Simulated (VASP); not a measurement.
# Mg7Se (P-6m2) in VASP: notebook, part 2 of 2

VASP 6.6.1. Earlier steps stand in the parts before.

## Step 4: Relaxation of cell and atoms, PBE

This run uses another cell than the first one, of 22.78 Å³/atom.

INCAR

```
SYSTEM = Mg7Se
  ALGO = Normal
  EDIFF = 1E-7
  EDIFFG = -0.08
  ENCUT = 600
  GGA = PE
  GGA_COMPAT = .FALSE.
  IBRION = 2
  ISIF = 3
  ISMEAR = 0
  LASPH = .TRUE.
  LCHARG = .FALSE.
  LREAL = .FALSE.
  LWAVE = .FALSE.
  NELM = 120
  NELMIN = 4
  NSW = 36
  PREC = Accurate
  SIGMA = 0.2
```

KPOINTS

```
k-points
0
G
  3 3 3
  0 0 0
```

POSCAR

```
Mg7Se
1.0
    6.3022101500      0.0000000000      0.0000000000
   -3.1511050800      5.4578740900      0.0000000000
    0.0000000000      0.0000000000      5.2978727300
Mg Se
7 1
Direct
    0.5004850000      0.0009700000      0.5000000000
    0.9990300000      0.4995150000      0.5000000000
    0.5004850000      0.4995150000      0.5000000000
    0.1673700100      0.8326299900      0.0000000000
    0.6652599700      0.8326299900      0.0000000000
    0.1673700100      0.3347400300      0.0000000000
    0.6666666700      0.3333333300      0.0000000000
    0.0000000000      0.0000000000      0.5000000000
```

Potentials or basis: VASP PAW PBE potentials, release 64 (Mg, Se).

On the command line:

```console
$ cat potpaw_PBE.64/Mg/POTCAR potpaw_PBE.64/Se/POTCAR > POTCAR
$ mpirun -np 1 vasp_std > vasp.out
```

OUTCAR:

```text
SYSTEM = Mg7Se
   EDIFF = 1E-7
   EDIFFG = -0.08
   ENCUT = 600
   GGA = PE
   IBRION = 2
   ISIF = 3
   ISMEAR = 0
   LASPH = .TRUE.
   LREAL = .FALSE.
   NELM = 120
   NELMIN = 4
   NSW = 36
   PREC = Accurate

 ion  position               nearest neighbor table
   1  0.500  0.001  0.500-   2 3.14   3 3.14   8 3.15   8 3.15   2 3.16   3 3.16   7 3.21   7 3.21
                             5 3.21   5 3.21   4 3.21   4 3.21
   2  0.999  0.500  0.500-   1 3.14   3 3.14   8 3.15   8 3.15   1 3.16   3 3.16   7 3.21   7 3.21
                             6 3.21   6 3.21   4 3.21   4 3.21
   3  0.500  0.500  0.500-   2 3.14   1 3.14   8 3.15   8 3.15   2 3.16   1 3.16   7 3.21   7 3.21
                             6 3.21   6 3.21   5 3.21   5 3.21
   4  0.167  0.833  0.000-   5 3.14   6 3.14   7 3.15   7 3.15   5 3.16   6 3.16   1 3.21   1 3.21
                             2 3.21   2 3.21   8 3.22   8 3.22
   5  0.665  0.833  0.000-   6 3.14   4 3.14   7 3.15   7 3.15   6 3.16   4 3.16   1 3.21   1 3.21
                             3 3.21   3 3.21   8 3.22   8 3.22
   6  0.167  0.335  0.000-   5 3.14   4 3.14   7 3.15   7 3.15   5 3.16   4 3.16   2 3.21   2 3.21
[... 310 lines left out ...]

 number of electron      19.9999999 magnetization

 Free energy of the ion-electron system (eV)
  ---------------------------------------------------
  ext. energy  EPLUGINS =         0.00000000
  ---------------------------------------------------
  free energy    TOTEN  =       -15.04974273 eV

  energy without entropy =      -14.98957809  energy(sigma->0) =      -15.01966041

 E-fermi :   3.1748     XC(G=0):  -8.7445

 val. band max:        3.0529577811   @ k =   0.3333  -0.0000   0.3333
 cond. band min:       3.2751641097   @ k =   0.0000   0.0000   0.3333
 fundamental gap:      0.2222063286
 Fermi energy:         3.1748329973

 k-point     1 :       0.0000    0.0000    0.0000
  band No.  band energies     occupation
      1     -10.0896      2.00000
      2      -2.9496      2.00000
      3      -1.0639      2.00000
      4      -1.0639      2.00000
      5      -0.7194      2.00000
      6       1.0614      2.00000
      7       1.1800      2.00000
      8       1.2499      2.00000
      9       1.2499      2.00000
     10       2.8195      1.98802
     11       3.7972      0.00001
     12       4.2310      0.00000
     13       4.2310      0.00000
     14       5.7218      0.00000
[... 124 lines left out ...]
  FREE ENERGIE OF THE ION-ELECTRON SYSTEM (eV)
  ---------------------------------------------------
  free  energy   TOTEN  =       -15.0497427275 eV

  energy  without entropy=      -14.9895780931  energy(sigma->0) =      -15.01966041

 reached required accuracy - stopping structural energy minimisation
```

CONTCAR:

```text
Mg7Se
   1.00000000000000
     6.1369598710604327    0.0000000001524864   -0.0000000000000000
    -3.0684799402670540    5.3147631503707853   -0.0000000000000000
     0.0000000000000000    0.0000000000000000    5.4727478917830865
  Mg              Se
     7     1
Direct
     0.5015696044594545    0.0031392089189445    0.5000000000000000
     0.9968607910810703    0.4984303955405455    0.5000000000000000
     0.5015696044594682    0.4984303955405171    0.5000000000000000
     0.1662667203389654    0.8337332796610450    0.0000000000000000
     0.6674665493220588    0.8337332796610251    0.0000000000000000
     0.1662667203389750    0.3325334506779309    1.0000000000000000
     0.6666666699999979    0.3333333300000021    0.0000000000000000
     0.0000000000000000    0.0000000000000000    0.5000000000000000

  0.00000000E+00  0.00000000E+00  0.00000000E+00
  0.00000000E+00  0.00000000E+00  0.00000000E+00
  0.00000000E+00  0.00000000E+00  0.00000000E+00
  0.00000000E+00  0.00000000E+00  0.00000000E+00
  0.00000000E+00  0.00000000E+00  0.00000000E+00
  0.00000000E+00  0.00000000E+00  0.00000000E+00
  0.00000000E+00  0.00000000E+00  0.00000000E+00
  0.00000000E+00  0.00000000E+00  0.00000000E+00
```

Run time: 2.1 min. Hardware: 1 thread of Intel Xeon (Emerald Rapids), shared host; peak memory 0.32 GiB.

Results:

```yaml
Free_energy: -15.0497 eV
Relaxed_volume: 22.31 Å³/atom
Relaxed_cell: a = 6.137 Å, b = 6.137 Å, c = 5.473 Å, α = 90.00°, β = 90.00°, γ = 120.00°
Space_group_after_relaxing_to_0.1_Å: P-6m2 (No. 187)
Energy_gained_by_relaxing: 11.4 meV/atom
Ionic_steps: 4
Pressure_after_relaxing: 0.3 GPa
Largest_force_after_relaxing: 0.054 eV/Å
Band_gap_on_the_k_mesh: zero (bands 10 and 11 overlap by 0.61 eV)
```

Forces on the atoms (eV/Å):
```
Mg   0.000 -0.005  0.000
Mg   0.005  0.003  0.000
Mg  -0.005  0.003  0.000
Mg  -0.047  0.027  0.000
Mg   0.047  0.027  0.000
Mg   0.000 -0.054  0.000
Mg   0.000  0.000  0.000
Se   0.000  0.000  0.000
```

Stress tensor (GPa, compression positive):
```
0.14 0.00 0.00
0.00 0.14 0.00
0.00 0.00 0.56
```

Step by step:
```
step  energy change (eV)  largest force (eV/Å)  pressure (GPa)  volume (Å³)
   1              0.0000                0.0912           -0.77       182.23
   2             -0.0522                0.0682           -0.10       179.33
   3             -0.0753                0.0750            0.76       176.04
   4             -0.0912                0.0545            0.28       178.50
```

Final structure:
```cif
data_structure
_symmetry_space_group_name_H-M 'P 1'
_symmetry_Int_Tables_number 1
_cell_length_a 6.1370
_cell_length_b 6.1370
_cell_length_c 5.4727
_cell_angle_alpha 90.000
_cell_angle_beta 90.000
_cell_angle_gamma 120.000
_cell_volume 178.50
loop_
_atom_site_label
_atom_site_type_symbol
_atom_site_fract_x
_atom_site_fract_y
_atom_site_fract_z
_atom_site_occupancy
Mg1 Mg 0.50157 0.00314 0.50000 1
Mg2 Mg 0.99686 0.49843 0.50000 1
Mg3 Mg 0.50157 0.49843 0.50000 1
Mg4 Mg 0.16627 0.83373 0.00000 1
Mg5 Mg 0.66747 0.83373 0.00000 1
Mg6 Mg 0.16627 0.33253 0.00000 1
Mg7 Mg 0.66667 0.33333 0.00000 1
Se1 Se 0.00000 0.00000 0.50000 1
```

Caveat: the k points lie up to 0.39 Å⁻¹ apart in the final cell, too coarse for converged energies and pressures of a metal; semilocal functionals underestimate gaps, and a narrow one can read as zero; the relaxation stopped at a loose force limit of 0.08 eV/Å, so its end isn't a converged minimum.

## Step 5: Summary

| task | cell | k mesh | smearing | gap on the mesh (eV) | pressure (GPa) | largest force (eV/Å) |
| --- | --- | --- | --- | --- | --- | --- |
| single point | a = 6.161, b = 6.161, c = 5.448 Å, angles 90.0, 90.0, 120.0°, 8 atoms, atomic positions A | 3 × 3 × 4 | gaussian 0.1 eV | none | -0.1 | 0.01 |
| relaxation of cell and atoms | relaxed from a = 6.541, b = 6.541, c = 5.299 Å, angles 90.0, 90.0, 120.0°, 8 atoms, atomic positions B | 3 × 3 × 3 | gaussian 0.2 eV | none | 0.5 | 0.05 |
| relaxation of cell and atoms | relaxed from a = 6.302, b = 6.302, c = 5.298 Å, angles 90.0, 90.0, 120.0°, 8 atoms, atomic positions C | 3 × 3 × 3 | gaussian 0.2 eV | none | 0.3 | 0.05 |

Alike in all rows: level PBE; potentials or basis VASP PAW PBE potentials, release 64 (Mg, Se); no spin polarisation; cutoff (eV) 600.

Caveats: all runs use coarse meshes; semilocal functionals underestimate gaps, and a narrow one can read as zero; the relaxation stopped at a loose force limit of 0.08 eV/Å, so its end isn't a converged minimum (at least some runs).

Total energies depend on the potentials used, so only differences within one code and one set of settings carry meaning.

The gap in the log of VASP goes by the Fermi energy; the results here count the filled bands.